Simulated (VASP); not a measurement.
Runs of VASP 6.6.1 on InPd. The structure is that of space group Pm-3m (No. 221), or close to it. The cells are those of the table. 

```csv
task,level,cell,k mesh,cutoff (eV),grid for exact exchange (PRECFOCK),share of exact exchange,screening parameter,gap on the mesh (eV),pressure (GPa),relaxed volume (Å³/atom)
single point,PBE,"a = 3.272 Å, angles 90.0, 90.0, 90.6°, 2 atoms",7 × 7 × 7,500,-,-,-,none,4.0,-
relaxation of cell and atoms,PBEsol-based screened hybrid with 25 % exact exchange,"relaxed from a = 3.272 Å, 2 atoms",4 × 4 × 4,600,Normal,0.25,0.207 1/Å,none,0.0,16.91
single point,PBE,"a = 3.272 Å, angles 90.0, 90.0, 89.4°, 2 atoms",7 × 7 × 7,500,-,-,-,none,4.0,-
relaxation of cell and atoms,PBEsol-based global hybrid with 25 % exact exchange,"relaxed from a = 3.272 Å, 2 atoms",4 × 4 × 4,600,Normal,0.25,-,none,0.0,(a)
single point,PBE,"a = 3.272 Å, 2 atoms",7 × 7 × 7,500,-,-,-,none,4.0,-
single point,PBE,"a = 3.272 Å, angles 90.0, 90.0, 88.9°, 2 atoms",7 × 7 × 7,500,-,-,-,none,4.0,-
```

Alike in all rows: potentials or basis VASP PAW PBE potentials, release 64 (In_d, Pd); no spin polarisation; smearing fermi-dirac 0.05 eV.

Problem. Estimate the missing entries.

Solution. (a) 16.86.

Caveats: some runs use coarse meshes; spin-orbit coupling is left out, which moves the levels of the heavy elements; the cell stands under pressure (at least some runs); the PAW data sets were made with another functional, which shifts forces and pressure a little (at least some runs).

A k mesh can miss the band edges, and the runs leave out spin-orbit coupling on In, Pd.

A gap of «none» marks levels without a gap at the run's occupations.

Cost: 6 timed runs behind this (inputs of 2 atoms) took 14 s to 41 min of wall time each (median 36 s), on one MPI rank of Intel Xeon 8259CL or Intel Xeon Platinum 8259CL (Skylake/Cascade Lake). Launch command: `mpirun -np 1 vasp_std > vasp.out`. The hosts were shared with other jobs.
